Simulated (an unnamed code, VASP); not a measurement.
**C: VASP beside the unnamed code**

```xyz
8
Lattice="2.1033 -4.3337 0.0000 2.1033 4.3337 0.0000 0.0000 0.0000 2.4857" Properties=species:S:1:pos:R:3 pbc="T T T"
C     3.4281    1.4444    0.0000
C     0.7785   -1.4444    0.0000
C     0.7785    1.4444    0.0000
C     3.4281   -1.4444    0.0000
C     1.4349   -0.6406    1.4889
C     2.8802    0.7735    1.2428
C     2.8802   -0.7735    1.2428
C     1.3264    0.7735    1.2428
```

Alike in both runs: task single point; functional LDA; k mesh 6 × 6 × 10; occupations gaussian, width 0.05 eV; no spin polarisation.

```csv
,VASP,unnamed code
version,VASP 6.6.1,unnamed code
potentials or method,"VASP PAW LDA potentials, release 64 (C_h)","scalar-relativistic, plane waves, PAW"
plane-wave cutoff (eV),1300,420
valence electrons in the cell,32,32
```

|  | VASP | unnamed code | unnamed code less VASP |
| --- | --- | --- | --- |
| gap on the k mesh at the Fermi level (eV) | 0.96 | 0.97 | +0.010 |
| least direct gap on the mesh (eV) | 2.25 | 2.25 | 0.000 |
| pressure (GPa) | 8.8 | 7.9 | -0.86 |
| traceless stress, the component that is largest in VASP (GPa) | 2.67 | 2.61 | -0.064 |
| rms of the force components (eV/Å) | 2.005 | 2.000 | -0.0049 |

LDA's correlation is that of Perdew and Zunger in VASP and of Perdew and Wang (1992) in the unnamed code. Atom by atom the forces differ by 0.010 eV/Å (rms over components).

Time and hardware:

|  | VASP | unnamed code |
| --- | --- | --- |
| wall time | not given | 26 s |
| run on | 1 core | 2 threads |
| processor | Intel Xeon Platinum 8488C (Sapphire Rapids) | Intel Xeon at 2.5 GHz (Skylake/Cascade Lake) |
| launch command | `mpirun -np 1 vasp_std > vasp.out` | `dft run input.yaml --threads 2 --pin off --max-ram 5120MiB --backend cpu --events-out ev --progress --plain --runs-dir out` |

Each time is that of a single run on a host shared with other jobs, which can slow it. A run may also have computed things that aren't shown. The unnamed code was a development build. These times show the scale of the cost.
